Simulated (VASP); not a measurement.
# Ag in VASP: further runs, part 2 of 2

VASP 6.6.1. Earlier steps stand in the parts before.

### Step 4. Electric field gradients, LDA (equal xx and yy strain of +2 %)

Input file INCAR:

```
SYSTEM = Ag
PREC = Accurate
ENCUT = 400
EDIFF = 1E-8
ISMEAR = -1
SIGMA = 0.05
LREAL = .False.
LASPH = .True.
NELM = 120
ALGO = Normal
ISIF = 2
LWAVE = .False.
LCHARG = .False.
LEFG = .True.
NBANDS = 18
GGA_COMPAT = .False.
```

Input file KPOINTS:

```
Automatic mesh
0
Gamma
  14 14 8
  0 0 0
```

Input file POSCAR:

```
Ag
1.0
    2.9885980420      0.0000000000      0.0000000000
   -1.4942990210      2.5882018261      0.0000000000
    0.0000000000      0.0000000000      4.7900000000
Ag
2
Direct
    0.3333333333      0.6666666667      0.2500000000
    0.6666666667      0.3333333333      0.7500000000
```

Potentials or basis: VASP PAW LDA potentials, release 64 (Ag).

Started as:

```
> cat potpaw_LDA.64/Ag/POTCAR > POTCAR
> mpirun -np 1 vasp_std > vasp.out
```

OUTCAR:

```text
SYSTEM = Ag
   PREC = Accurate
   ENCUT = 400
   EDIFF = 1E-8
   ISMEAR = -1
   LREAL = .False.
   LASPH = .True.
   NELM = 120
   ISIF = 2

 ion  position               nearest neighbor table
   1  0.333  0.667  0.250-   2 2.95   2 2.95   2 2.95   2 2.95   2 2.95   2 2.95
   2  0.667  0.333  0.750-   1 2.95   1 2.95   1 2.95   1 2.95   1 2.95   1 2.95

  LATTYP: Found a hexagonal cell.
 ALAT       =     2.9885980420
 C/A-ratio  =     1.6027581939

  Lattice vectors:

 A1 = (   2.9885980420,   0.0000000000,   0.0000000000)
 A2 = (  -1.4942990210,   2.5882018261,   0.0000000000)
 A3 = (   0.0000000000,   0.0000000000,   4.7900000000)

Analysis of symmetry for initial positions (statically):
=====================================================================
 Subroutine PRICEL returns:
 Original cell was already a primitive cell.

 Routine SETGRP: Setting up the symmetry group for a
 hexagonal supercell.

 Subroutine GETGRP returns: Found 24 space group operations
 (whereof 12 operations were pure point group operations)
[... 694 lines left out ...]
     2.988598042  0.000000000  0.000000000     0.334605051  0.193184316  0.000000000
    -1.494299021  2.588201826  0.000000000     0.000000000  0.386368632  0.000000000
     0.000000000  0.000000000  4.790000000     0.000000000  0.000000000  0.208768267

 POSITION                                       TOTAL-FORCE (eV/Angst)
 -----------------------------------------------------------------------------------
     -0.00000      1.72547      1.19750        -0.000000      0.000000      0.000000
      1.49430      0.86273      3.59250         0.000000     -0.000000      0.000000
 -----------------------------------------------------------------------------------
    total drift:                                0.000000     -0.000000      0.000000

  FREE ENERGIE OF THE ION-ELECTRON SYSTEM (eV)
  ---------------------------------------------------
  free  energy   TOTEN  =        -7.3179156931 eV

  energy  without entropy=       -7.3144816561  energy(sigma->0) =       -7.31619867

 Electric field gradients (V/A^2)
---------------------------------------------------------------------
 ion       V_xx      V_yy      V_zz      V_xy      V_xz      V_yz
---------------------------------------------------------------------
   1      -0.058    -0.060     0.118    -0.003     0.000    -0.000
   2      -0.058    -0.060     0.118    -0.003    -0.000     0.000
---------------------------------------------------------------------

 Electric field gradients after diagonalization (V/A^2)
 (convention: |V_zz| > |V_xx| > |V_yy|)
----------------------------------------------------------------------
 ion       V_xx      V_yy      V_zz     asymmetry (V_yy - V_xx)/ V_zz
----------------------------------------------------------------------
   1      -0.062    -0.056     0.118       0.050
   2      -0.062    -0.056     0.118       0.050
----------------------------------------------------------------------

           NMR quadrupolar parameters

 Cq : quadrupolar parameter    Cq=e*Q*V_zz/h
 eta: asymmetry parameters     (V_yy - V_xx)/ V_zz
 Q  : nuclear electric quadrupole moment in mb (millibarn)
----------------------------------------------------------------------
 ion       Cq(MHz)       eta       Q (mb)
----------------------------------------------------------------------
   1       0.000       0.050       1.000
   2       0.000       0.050       1.000
----------------------------------------------------------------------
```

OSZICAR:

```text
N       E                     dE             d eps       ncg     rms          rms(c)
DAV:   1     0.105203533069E+03    0.10520E+03   -0.10044E+04  4336   0.978E+02
DAV:   2    -0.613521301596E+01   -0.11134E+03   -0.10590E+03  4514   0.234E+02
DAV:   3    -0.787053855811E+01   -0.17353E+01   -0.17288E+01  5054   0.329E+01
DAV:   4    -0.787574353820E+01   -0.52050E-02   -0.52046E-02  4752   0.180E+00
DAV:   5    -0.787578900687E+01   -0.45469E-04   -0.45469E-04  4812   0.176E-01    0.629E+00
DAV:   6    -0.733949816922E+01    0.53629E+00   -0.14610E+00  4484   0.125E+01    0.413E+00
DAV:   7    -0.732528388851E+01    0.14214E-01   -0.98825E-03  4680   0.801E-01    0.238E+00
DAV:   8    -0.731790007684E+01    0.73838E-02   -0.85286E-04  4578   0.289E-01    0.625E-02
DAV:   9    -0.731791618677E+01   -0.16110E-04   -0.20849E-05  4994   0.305E-02    0.179E-02
DAV:  10    -0.731791564295E+01    0.54382E-06   -0.22365E-06  4756   0.146E-02    0.199E-03
DAV:  11    -0.731791568919E+01   -0.46246E-07   -0.84438E-08  5148   0.246E-03    0.106E-03
DAV:  12    -0.731791569314E+01   -0.39427E-08   -0.12506E-09  2482   0.299E-04
   1 F= -.73179157E+01 E0= -.73161987E+01  d E =-.343404E-02
```

stdout:

```text
POSCAR found type information on POSCAR Ag
 POSCAR found :  1 types and       2 ions
 scaLAPACK will be used
 LDA part: xc-table for (Slater(with rela. corr.)+CA(PZ))
 , standard interpolation
 POSCAR, INCAR and KPOINTS ok, starting setup
 FFT: planning ... GRIDC
 FFT: planning ... GRID_SOFT
 FFT: planning ... GRID
 WAVECAR not read
 entering main loop
ion   1

ion   2
```

Run time: 43 s. Hardware: 1 thread of Intel Xeon 8481C, shared host; peak memory 0.15 GiB.

What came out:

| Quantity | Value |
| --- | --- |
| Free energy | -7.3179 eV |
| Pressure | -13.3 GPa |
| Band gap on the k mesh | zero (bands 11 and 12 overlap by 6.67 eV) |
| Largest electric field gradient by atom | Ag +0.12 V/Å² |

Caveat: the cell differs from its parent crystal (equal xx and yy strain of +2 %); the cell stands under tension; without QUAD_EFG the Cq values of the log hold for a quadrupole moment of 1 mb, not for the nuclei.

### Step 5. Electric field gradients, LDA (equal xx and yy strain of +1 %)

Input file INCAR:

```
SYSTEM = Ag
ALGO = Normal
EDIFF = 1E-8
ENCUT = 400
GGA_COMPAT = .False.
ISIF = 2
ISMEAR = -1
LASPH = .True.
LCHARG = .False.
LEFG = .True.
LREAL = .False.
LWAVE = .False.
NBANDS = 18
NELM = 120
PREC = Accurate
SIGMA = 0.05
```

Input file KPOINTS:

```
k-points
0
Gamma
  14 14 8
  0 0 0
```

Input file POSCAR:

```
Ag
1.0
    2.9592980612      0.0000000000      0.0000000000
   -1.4796490306      2.5628272984      0.0000000000
    0.0000000000      0.0000000000      4.7900000000
Ag
2
Direct
    0.3333333333      0.6666666667      0.2500000000
    0.6666666667      0.3333333333      0.7500000000
```

Potentials or basis: VASP PAW LDA potentials, release 64 (Ag).

Started as:

```
> cat potpaw_LDA.64/Ag/POTCAR > POTCAR
> mpirun -np 1 vasp_std > vasp.out
```

OUTCAR:

```text
SYSTEM = Ag
   EDIFF = 1E-8
   ENCUT = 400
   ISIF = 2
   ISMEAR = -1
   LASPH = .True.
   LREAL = .False.
   NELM = 120
   PREC = Accurate

 ion  position               nearest neighbor table
   1  0.333  0.667  0.250-   2 2.94   2 2.94   2 2.94   2 2.94   2 2.94   2 2.94
   2  0.667  0.333  0.750-   1 2.94   1 2.94   1 2.94   1 2.94   1 2.94   1 2.94

  LATTYP: Found a hexagonal cell.
 ALAT       =     2.9592980612
 C/A-ratio  =     1.6186270869

  Lattice vectors:

 A1 = (   2.9592980612,   0.0000000000,   0.0000000000)
 A2 = (  -1.4796490306,   2.5628272984,   0.0000000000)
 A3 = (   0.0000000000,   0.0000000000,   4.7900000000)

Analysis of symmetry for initial positions (statically):
=====================================================================
 Subroutine PRICEL returns:
 Original cell was already a primitive cell.

 Routine SETGRP: Setting up the symmetry group for a
 hexagonal supercell.

 Subroutine GETGRP returns: Found 24 space group operations
 (whereof 12 operations were pure point group operations)
 out of a pool of 24 trial point group operations.

The static configuration has the point symmetry D_3d.
 The point group associated with its full space group is D_6h.

Analysis of symmetry for dynamics (positions and initial velocities):
=====================================================================
 Subroutine PRICEL returns:
 Original cell was already a primitive cell.

 Routine SETGRP: Setting up the symmetry group for a
 hexagonal supercell.

 Subroutine GETGRP returns: Found 24 space group operations
 (whereof 12 operations were pure point group operations)
 out of a pool of 24 trial point group operations.

The dynamic configuration has the point symmetry D_3d.
 The point group associated with its full space group is D_6h.

 Subroutine INISYM returns: Found 24 space group operations
 (whereof 12 operations are pure point group operations),
 and found     1 'primitive' translations

----------------------------------------------------------------------------------------

                                     Primitive cell

  volume of cell :      36.3282

  direct lattice vectors                    reciprocal lattice vectors
     2.959298061  0.000000000  0.000000000     0.337917972  0.195097032  0.000000000
    -1.479649031  2.562827298  0.000000000     0.000000000  0.390194064  0.000000000
     0.000000000  0.000000000  4.790000000     0.000000000  0.000000000  0.208768267

  length of vectors
     2.959298061  2.959298061  4.790000000     0.390194064  0.390194064  0.208768267

  position of ions in fractional coordinates (direct lattice)
     0.333333333  0.666666667  0.250000000
     0.666666667  0.333333333  0.750000000

  ion indices of the primitive-cell ions
   primitive index   ion index
                 1           1
                 2           2

----------------------------------------------------------------------------------------

 KPOINTS: k-points

Automatic generation of k-mesh.
[... 73 lines left out ...]
   ISYM   =      2    0-nonsym 1-usesym 2-fastsym
   POTIM  = 0.5000    time-step for ionic-motion
   TEBEG  =    0.0;   TEEND  =   0.0 temperature during run
   PSTRESS=    0.0 pullay stress
   NELECT =      22.0000    total number of electrons
   NUPDOWN=      -1.0000    fix difference up-down
   EMIN   =  10.00;   EMAX   =-10.00  energy-range for DOS
   EFERMI =   0.00;   METHOD = LEGACY
   ISMEAR =    -1;   SIGMA  =   0.05  broadening in eV -4-tet -1-fermi 0-gaus
   EFERMI_NEDOS =   21; number of points for ismear=-14 and -15
   IALGO  =     38    algorithm
   IMIX   =      4    mixing-type and parameters
     AMIX     =   0.40;   BMIX     =  1.00
     AMIX_MAG =   1.60;   BMIX_MAG =  1.00
  volume/ion in A,a.u.               =      18.16       122.58
  Fermi-wavevector in a.u.,A,eV,Ry     =   1.385058  2.617380 26.101211  1.918385
  Thomas-Fermi vector in A             =   2.509504
   LORBIT       =      0    0 simple, 1 ext, 2 COOP (PROOUT), +10 PAW based schemes
   GGA     = CA    functional components
   LHFCALC =     F    Hartree Fock is set to
   AEXX    =    0.0000 exact exchange contribution
   IVDW    =     0    specifies the selected vdW correction
   LEPSILON=     F    determine dielectric tensor
   LRPA    =     F    only Hartree local field effects (RPA)
 non-spin polarized calculation
  energy-cutoff  :      400.00
  volume of cell :       36.33
 maximum number of plane-waves:       675
 NGX is ok and might be reduce to    20

 number of electron      22.0000002 magnetization

 Free energy of the ion-electron system (eV)
  ---------------------------------------------------
  ext. energy  EPLUGINS =         0.00000000
  ---------------------------------------------------
  free energy    TOTEN  =        -7.37428310 eV

  energy without entropy =       -7.37068048  energy(sigma->0) =       -7.37248179

 E-fermi :   7.2516     XC(G=0): -12.2138

 val. band max:        7.2426225644   @ k =   0.4286   0.0714   0.2500
 cond. band min:       7.3736293908   @ k =   0.4286   0.0000   0.5000
 fundamental gap:      0.1310068263
 Fermi energy:         7.2516168722

 k-point     1 :       0.0000    0.0000    0.0000
  band No.  band energies     occupation
      1      -0.0871      2.00000
      2       1.2831      2.00000
      3       2.7673      2.00000
      4       2.8266      2.00000
      5       2.8266      2.00000
      6       3.0479      2.00000
[... 481 lines left out ...]
      5       2.7147      2.00000
      6       2.8340      2.00000
[... 10 lines left out ...]
     17      17.4424      0.00000
     18      18.2908      0.00000

 [... further k-points ...]

------------------------ aborting loop because EDIFF is reached ----------------------------------------

  FORCE on cell =-STRESS in cart. coord.  units (eV):
  Direction    XX          YY          ZZ          XY          YZ          ZX
  --------------------------------------------------------------------------------------
  -------------------------------------------------------------------------------------
  Total       -2.7777786     -2.7777786     -2.7099005      0.0000000      0.0000000      0.0000000
  in kB     -122.5080537   -122.5080537   -119.5144334      0.0000000      0.0000000      0.0000000
  external PRESSURE =    -121.5101803 kB  Pullay stress =       0.0000000 kB

 VOLUME and BASIS-vectors are now :
 -----------------------------------------------------------------------------
  energy-cutoff  :      400.00
  volume of cell :       36.33
      direct lattice vectors                 reciprocal lattice vectors
     2.959298061  0.000000000  0.000000000     0.337917972  0.195097032  0.000000000
    -1.479649031  2.562827298  0.000000000     0.000000000  0.390194064  0.000000000
     0.000000000  0.000000000  4.790000000     0.000000000  0.000000000  0.208768267

 POSITION                                       TOTAL-FORCE (eV/Angst)
 -----------------------------------------------------------------------------------
     -0.00000      1.70855      1.19750        -0.000000      0.000000      0.000000
      1.47965      0.85428      3.59250         0.000000     -0.000000      0.000000
 -----------------------------------------------------------------------------------
    total drift:                                0.000000     -0.000000      0.000000

  FREE ENERGIE OF THE ION-ELECTRON SYSTEM (eV)
  ---------------------------------------------------
  free  energy   TOTEN  =        -7.3742830998 eV

  energy  without entropy=       -7.3706804750  energy(sigma->0) =       -7.37248179

 Electric field gradients (V/A^2)
---------------------------------------------------------------------
 ion       V_xx      V_yy      V_zz      V_xy      V_xz      V_yz
---------------------------------------------------------------------
   1      -0.956    -0.959     1.915    -0.002     0.000    -0.000
   2      -0.956    -0.959     1.915    -0.002    -0.000     0.000
---------------------------------------------------------------------

 Electric field gradients after diagonalization (V/A^2)
 (convention: |V_zz| > |V_xx| > |V_yy|)
----------------------------------------------------------------------
 ion       V_xx      V_yy      V_zz     asymmetry (V_yy - V_xx)/ V_zz
----------------------------------------------------------------------
   1      -0.960    -0.955     1.915       0.003
   2      -0.960    -0.955     1.915       0.003
----------------------------------------------------------------------

           NMR quadrupolar parameters

 Cq : quadrupolar parameter    Cq=e*Q*V_zz/h
 eta: asymmetry parameters     (V_yy - V_xx)/ V_zz
 Q  : nuclear electric quadrupole moment in mb (millibarn)
----------------------------------------------------------------------
 ion       Cq(MHz)       eta       Q (mb)
----------------------------------------------------------------------
   1       0.005       0.003       1.000
   2       0.005       0.003       1.000
----------------------------------------------------------------------
```

stdout:

```text
POSCAR found type information on POSCAR Ag
 POSCAR found :  1 types and       2 ions
 scaLAPACK will be used
 LDA part: xc-table for (Slater(with rela. corr.)+CA(PZ))
 , standard interpolation
 POSCAR, INCAR and KPOINTS ok, starting setup
 FFT: planning ... GRIDC
 FFT: planning ... GRID_SOFT
 FFT: planning ... GRID
 WAVECAR not read
 entering main loop
ion   1

ion   2
```

Wall time 30 s (1 thread of Intel Xeon 8481C, shared host); peak memory 0.16 GiB.

Results:

| Item | Value |
| --- | --- |
| Free energy | -7.3743 eV |
| Pressure | -12.2 GPa |
| Band gap on the k mesh | zero (bands 11 and 12 overlap by 6.77 eV) |
| Largest electric field gradient by atom | Ag +1.9 V/Å² |

Electric field gradients, principal values (V/Å²):
```tsv
atom	least	middle	greatest (by size)
1 Ag	-0.955	-0.960	1.915
2 Ag	-0.955	-0.960	1.915
```

Caveat: the cell differs from its parent crystal (equal xx and yy strain of +1 %); the cell stands under tension; without QUAD_EFG the Cq values of the log hold for a quadrupole moment of 1 mb, not for the nuclei.

### Step 6. Overview

| cell | cutoff (eV) | gap on the mesh (eV) | pressure (GPa) |
| --- | --- | --- | --- |
| a = 2.930, b = 2.943, c = 4.790 Å, angles 90.2, 90.6, 120.4°, 2 atoms | 520 | none | -10.4 |
| a = 2.930, b = 2.930, c = 4.838 Å, angles 90.0, 90.0, 120.0°, 2 atoms | 400 | none | -11.5 |
| a = 2.989, b = 2.989, c = 4.790 Å, angles 90.0, 90.0, 120.0°, 2 atoms | 400 | none | -13.3 |
| a = 2.959, b = 2.959, c = 4.790 Å, angles 90.0, 90.0, 120.0°, 2 atoms | 400 | none | -12.2 |

Alike in all rows: task electric field gradients; level LDA; potentials or basis VASP PAW LDA potentials, release 64 (Ag); no spin polarisation; k mesh 14 × 14 × 8; smearing fermi-dirac 0.05 eV.

Caveats: the cell stands under tension.

Total energies depend on the potentials used, so only differences within one code and one set of settings carry meaning.

The gap in the log of VASP goes by the Fermi energy; the results here count the filled bands.